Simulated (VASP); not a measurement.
The system is CsSnI3.

```xyz
5
Lattice="6.2415 0.0000 0.0000 0.0000 6.2415 0.0000 0.0000 0.0000 6.2415" Properties=species:S:1:pos:R:3 pbc="T T T"
Cs    0.0000    0.0000    0.0000
Sn    3.1207    3.1207    3.1207
I     3.1207    3.1207    0.0000
I     3.1207    0.0000    3.1207
I     0.0000    3.1207    3.1207
```

Base run:

* Program: VASP 6.6.1
* Functional: r2SCAN
* Potentials or basis: VASP PAW PBE potentials, release 64 (Cs_sv, Sn_d, I)
* Cutoff: 520 eV
* k mesh: 4 × 4 × 4
* Occupations: gaussian, width 0.01 eV
* Spin: no spin polarisation

Its results: band gap on the k mesh 0.50 eV; pressure 0.0 GPa.

Problem. The run is repeated on the same cell with these changes: functional from r2SCAN to PBE; occupations from gaussian, width 0.01 eV to fermi-dirac, width 0.02 eV. What comes out?

Solution. Band gap on the k mesh 0.38 eV; pressure 0.5 GPa.

Caveats: semilocal functionals underestimate gaps, and a narrow one can read as zero; spin-orbit coupling is left out, which moves the levels of the heavy elements; the PAW data sets were made with another functional, which shifts forces and pressure a little (at least some runs).

A k mesh can miss the band edges.

Wall time of the runs with 5 atoms in the input: PBE single point, 94 s; r2SCAN single point, 4.2 min. They ran on one MPI rank of Intel Xeon Platinum 8259CL (Skylake/Cascade Lake). Launch command: `mpirun -np 1 vasp_std > vasp.out`. Each time covers all that its run computed. The hosts were shared, so the times are rough.
